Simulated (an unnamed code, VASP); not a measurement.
## InAs: VASP beside the unnamed code

```xyz
2
Lattice="0.0000 3.0546 3.0546 3.0546 0.0000 3.0546 3.0546 3.0546 0.0000" Properties=species:S:1:pos:R:3 pbc="T T T"
In    0.0000    0.0000    0.0000
As    1.5273    1.5273    1.5273
```

Alike in both runs: task single point; functional PBE0; k mesh 6 × 6 × 6; no spin polarisation.

```csv
,VASP,unnamed code
version,VASP 6.6.1,unnamed code
potentials or method,"VASP PAW PBE potentials, release 64 (In_d, As)","plane waves, PAW"
plane-wave cutoff (eV),520,420
occupations,"gaussian, width 0.01 eV",fixed
valence electrons in the cell,18,28
```

|  | VASP | unnamed code | unnamed code less VASP |
| --- | --- | --- | --- |
| gap on the k mesh at the Fermi level (eV) | 0.94 | 0.90 | -0.035 |
| pressure (GPa) | -0.5 | -0.2 | +0.22 |

VASP's potentials hold 18 valence electrons a cell and the unnamed code's 28, so a difference there can come from the potentials and not from the codes. The unnamed code's warnings: little group invariance lost, stress exchange threshold loose, stress scf threshold loose.

Time and hardware:

|  | VASP | unnamed code |
| --- | --- | --- |
| wall time | not given | 47 s |
| run on | 1 core | 4 threads |
| processor | AMD EPYC 7R13 (Zen 3) | Arm Neoverse V1 |
| launch command | `mpirun -np 1 vasp_std > vasp.out` | `dft run input.yaml --threads 4 --pin off --max-ram 7372MiB --backend cpu --events-out ev --progress --plain --runs-dir out` |

Each time is that of a single run on a host shared with other jobs, which can slow it. A run may also have computed things that aren't shown. The unnamed code was a development build. These times show the scale of the cost.
